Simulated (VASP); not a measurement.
A run of VASP 6.6.1 is set up as follows.

File POSCAR:

```
BN
1.0
    2.6156649703      0.0000000000      0.0000000000
   -1.3078324851      2.2652323120      0.0000000000
    0.0000000000      0.0000000000      3.9802280602
B N
2 2
Direct
    0.6666666667      0.3333333333      0.9997995909
    0.3333333333      0.6666666667      0.4997995909
    0.6666666667      0.3333333333      0.6252004091
    0.3333333333      0.6666666667      0.1252004091
```

INCAR.step1

```
ALGO = Normal
EDIFF = 1E-5
ENCUT = 1460
GGA = PE
GGA_COMPAT = False
ISMEAR = 0
LASPH = True
LCHARG = False
LREAL = False
LWAVE = True
NBANDS = 16
NELM = 120
PREC = Accurate
SIGMA = 0.05
```

INCAR.step2

```
ALGO = Normal
EDIFF = 1E-6
ENCUT = 1460
GGA_COMPAT = False
ISIF = 2
ISMEAR = 0
ISTART = 1
LASPH = True
LCHARG = True
LELF = True
LMIXTAU = True
LREAL = False
LVHAR = True
LWAVE = False
METAGGA = R2SCAN
NBANDS = 16
NELM = 120
PREC = Accurate
SIGMA = 0.05
```

File KPOINTS:

```
k-points
0
Gamma
  12 12 6
```

Potentials or basis: VASP PAW PBE potentials, release 64 (B_h, N_h).

Launch:

```console
$ cat potpaw_PBE.64/B_h/POTCAR potpaw_PBE.64/N_h/POTCAR > POTCAR
$ cp INCAR.step1 INCAR
$ mpirun -np 1 vasp_std > vasp.out
$ cp INCAR.step2 INCAR
$ mpirun -np 1 vasp_std > vasp.out
```

Estimate the largest force.

0.352 eV/Å.

Estimate the band gap on the k mesh.

6.02 eV (least direct gap 8.16 eV).

Stress tensor (GPa, compression positive):
```
-25.65   0.00   0.00
  0.00 -25.65   0.00
  0.00   0.00  62.13
```

Caveat: the stress differs along the axes, from -26 to 62 GPa; the PAW data sets were made with another functional, which shifts forces and pressure a little. A k mesh can miss the band edges.

Time and hardware: the r2SCAN single point behind this (4 atoms in its input) took 6 min of wall time on one MPI rank of Intel Xeon Platinum 8259CL (Skylake/Cascade Lake). The host was shared, so the time is rough.
